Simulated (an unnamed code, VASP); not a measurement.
## CoO: VASP beside the unnamed code

```
CELL_PARAMETERS angstrom
1.63642 0.94479 5.28007
-1.63642 0.94479 5.28007
0.00000 -1.88957 5.28007
ATOMIC_POSITIONS crystal
Co 0.99948 0.99948 0.99948
Co 0.49948 0.49948 0.49948
O 0.37552 0.37552 0.37552
O 0.87552 0.87552 0.87552
```

Alike in both runs: functional PBE; k mesh 6 × 6 × 6; occupations gaussian, width 0.1 eV; collinear spin; Hubbard terms Co d U = 3.32 eV.

The unnamed code relaxed the structure, and its values are those at the end. VASP's run is a single point on that final structure, the one shown.

|  | VASP | unnamed code |
| --- | --- | --- |
| version | VASP 6.6.1 | unnamed code |
| potentials or method | VASP PAW PBE potentials, release 64 (Co_sv, O) | scalar-relativistic, plane waves, PAW |
| plane-wave cutoff (eV) | 700 | 420 |
| valence electrons in the cell | 46 | 46 |

|  | VASP | unnamed code | unnamed code less VASP |
| --- | --- | --- | --- |
| gap on the k mesh at the Fermi level (eV) | 0.88 | 1.00 | +0.117 |
| least direct gap on the mesh (eV) | 1.07 | 1.19 | +0.114 |
| pressure (GPa) | -1.2 | 0.1 | +1.32 |
| net moment per atom (μB) | 0.00 | 0.00 | 0.000 |
| size of the moment on the site where the two differ most (μB) | 2.55 | 2.40 | -0.151 |

Site moments also hang on the region over which each program counts them. The programs project onto different local orbitals, so the same U acts differently, and such runs can settle in different states. The unnamed code's warnings: anti translation declined.

Time and hardware:

- unnamed code: 95 s of wall time on 1 thread of an Intel Xeon Platinum 8259CL (Skylake/Cascade Lake), started by `dft run input.yaml --threads 1 --pin off --max-ram 2560MiB --backend cpu --events-out ev --progress --plain --runs-dir out`.

Each run was timed once on a host shared with other jobs, which can slow it. The unnamed code's time covers its whole relaxation, of 8 steps. The unnamed code was a development build. These times show the scale of the cost.
